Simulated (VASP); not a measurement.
Runs of VASP 6.6.1 on Cr2O (antifluorite type). The structure is that of space group Fm-3m (No. 225), or close to it. The cells are those of the table. 

| cell | k mesh | gap on the mesh (eV) | pressure (GPa) |
| --- | --- | --- | --- |
| a = 3.457 Å, angles 60.0°, 3 atoms | 13 × 13 × 13 | none | 9.4 |
| a = 3.433 Å, angles 60.0°, 3 atoms | 13 × 13 × 13 | none | 14.8 |
| a = 3.505 Å, angles 60.0°, 3 atoms | 13 × 13 × 13 | none | (a) |
| a = 3.433 Å, angles 60.0°, 3 atoms | 19 × 19 × 19 | none | 14.8 |

Alike in all rows: task single point; level PBE; potentials or basis VASP PAW PBE potentials, release 64 (Cr_pv, O); no spin polarisation; cutoff (eV) 600; smearing fermi-dirac 0.0612256 eV.

Q: Fill in the values left out.

A: (a) 0.1.

Caveats: the run has no spin polarisation; the cell stands under pressure (at least some runs).

A gap of «none» marks levels without a gap at the run's occupations.

Time and hardware: 4 timed runs behind this (PBE single point; inputs of 3 atoms) took 37 s to 1.8 min of wall time each, on one MPI rank of AMD EPYC 9R45 (Zen 5). Launch command: `mpirun -np 1 vasp_std > vasp.out`. The hosts were shared with other jobs, which can slow a run.
